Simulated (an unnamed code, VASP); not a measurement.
One calculation of CsRu4, two programs

```
CELL_PARAMETERS angstrom
2.09630 -3.62837 0.00000
2.09630 3.62837 0.00000
0.00000 0.00000 8.69916
ATOMIC_POSITIONS crystal
Cs 0.00000 0.00000 0.00000
Ru 0.66670 0.33330 0.63179
Ru 0.33330 0.66670 0.36821
Ru 0.33330 0.66670 0.63179
Ru 0.66670 0.33330 0.36821
```

Alike in both runs: functional PBE; k mesh 8 × 8 × 4; occupations gaussian, width 0.1 eV; no spin polarisation.

The unnamed code relaxed the structure, and its values are those at the end. VASP's run is a single point on that final structure, the one shown.

```csv
,VASP,unnamed code
version,VASP 6.6.1,unnamed code
potentials or method,"VASP PAW PBE potentials, release 64 (Cs_sv, Ru_pv)","scalar-relativistic, plane waves, PAW"
plane-wave cutoff (eV),520,420
valence electrons in the cell,65,73
```

|  | VASP | unnamed code | unnamed code less VASP |
| --- | --- | --- | --- |
| gap on the k mesh at the Fermi level (eV) | none | none | - |
| pressure (GPa) | 0.2 | 0.0 | -0.24 |
| rms of the force components (eV/Å) | 0.039 | 0.002 | -0.0374 |

A gap of «none» marks a metal or a gap that the smearing closes. VASP's potentials hold 65 valence electrons a cell and the unnamed code's 73, so a difference there can come from the potentials and not from the codes.

Spin-orbit coupling is off throughout.

Time and hardware:

- unnamed code: 243 s of wall time on 1 thread of an Arm Neoverse V2, started by `dft run input.yaml --threads 1 --pin off --max-ram 2560MiB --backend cpu --events-out ev --progress --plain --runs-dir out`.

Each run was timed once on a shared host, so it is rough. The unnamed code's time covers its whole relaxation, of 13 steps. The unnamed code was a development build.
